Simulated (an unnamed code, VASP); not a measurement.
# One calculation of CdS, two programs

Contents of POSCAR:

```
CdS
1.0
    4.0939120434      0.0000000000      0.0000000000
   -2.0469560217      3.5454318304      0.0000000000
    0.0000000000      0.0000000000      6.6459482979
Cd S
2 2
Direct
    0.6666666667      0.3333333333      0.5000000000
    0.3333333333      0.6666666667      0.0000000000
    0.6666666667      0.3333333333      0.8750000000
    0.3333333333      0.6666666667      0.3750000000
```

INCAR.step1

```
SYSTEM = CdS
PREC = Accurate ; ENCUT = 550
ISMEAR = -1 ; SIGMA = 0.05
LREAL = .False. ; LASPH = .True.
NELM = 200 ; MAGMOM = 0 0 0 0 0 0 0 0 0 0 0 0
LSORBIT = .True. ; GGA_COMPAT = .False.
NBANDS = 50 ; GGA = PE
ALGO = Normal ; EDIFF = 1E-5
LWAVE = .True. ; LCHARG = .False.
```

The input INCAR.step2:

```
SYSTEM = CdS
PREC = Accurate ; ENCUT = 550
EDIFF = 1E-6 ; ISMEAR = -1
SIGMA = 0.05 ; LREAL = .False.
LASPH = .True. ; NELM = 200
ALGO = Normal ; ISIF = 2
LWAVE = .False. ; LCHARG = .False.
MAGMOM = 0 0 0 0 0 0 0 0 0 0 0 0 ; LORBIT = 11
LSORBIT = .True. ; GGA_COMPAT = .False.
LORBMOM = .True. ; METAGGA = R2SCAN
LMIXTAU = .True. ; NBANDS = 50
ISTART = 1
```

KPOINTS

```
regular mesh
0
Gamma
  7 7 4
  0 0 0
```

input.yaml

```yaml
crystal:
  lattice:
    - [4.0939120434, 0.0, 0.0]
    - [-2.0469560217, 3.5454318304, 0.0]
    - [0.0, 0.0, 6.6459482979]
  atoms:
    - { symbol: Cd, position: [0.6666666667, 0.3333333333, 0.5] }
    - { symbol: Cd, position: [0.3333333333, 0.6666666667, 0.0] }
    - { symbol: S, position: [0.6666666667, 0.3333333333, 0.875] }
    - { symbol: S, position: [0.3333333333, 0.6666666667, 0.375] }
hamiltonian:
  xc: r2scan
  pseudopotentials: { kind: paw_fr }
magnetization:
  noncollinear: true
  spin_orbit: true
kpoints:
  mp_grid: { grid: [7, 7, 4] }
scf:
  occupations: { method: fermi_dirac, width: 0.05 }
output:
  forces: true
  stress: true
  eigenvalues: true
```

Alike in both runs: task single point; functional r2SCAN; k mesh 7 × 7 × 4; occupations fermi-dirac, width 0.05 eV; non-collinear spin, spin-orbit coupling.

```csv
,VASP,unnamed code
version,VASP 6.6.1,unnamed code
potentials or method,"VASP PAW PBE potentials, release 64 (Cd, S)",unnamed-code PAW
plane-wave cutoff (eV),550,500
valence electrons in the cell,36,52
```

The unnamed code gave:

- pressure (GPa): 3.5
- traceless stress, the component that is largest in VASP (GPa): 0.49
- rms of the force components (eV/Å): 0.046

Question: Which values does VASP return?

Answer: Pressure (GPa): 3.8; traceless stress, the component that is largest in VASP (GPa): 0.52; rms of the force components (eV/Å): 0.046.

VASP's potentials were made for PBE, not for r2SCAN. Atom by atom the forces differ by 0.000 eV/Å (rms over components). The functional is the same, so the differences come from potentials, cutoffs and numerics. VASP's potentials hold 36 valence electrons a cell and the unnamed code's 52, so a difference there can come from the potentials and not from the codes.

Noted on the unnamed code's run: odd divisions of the mesh miss points on the zone boundary, where band edges often lie, so the gap on the mesh can be too wide.

How long it took:

- unnamed code: 45 s of wall time on 2 threads of an Arm Neoverse V1, started by `dft run input.yaml --threads 2 --pin off --max-ram 5120MiB --backend cpu --events-out ev --progress --plain --runs-dir out`.

Each run was timed once on a host shared with other jobs, which can slow it. A time includes anything else that the run computed. The unnamed code was a development build. These times show the scale of the cost.
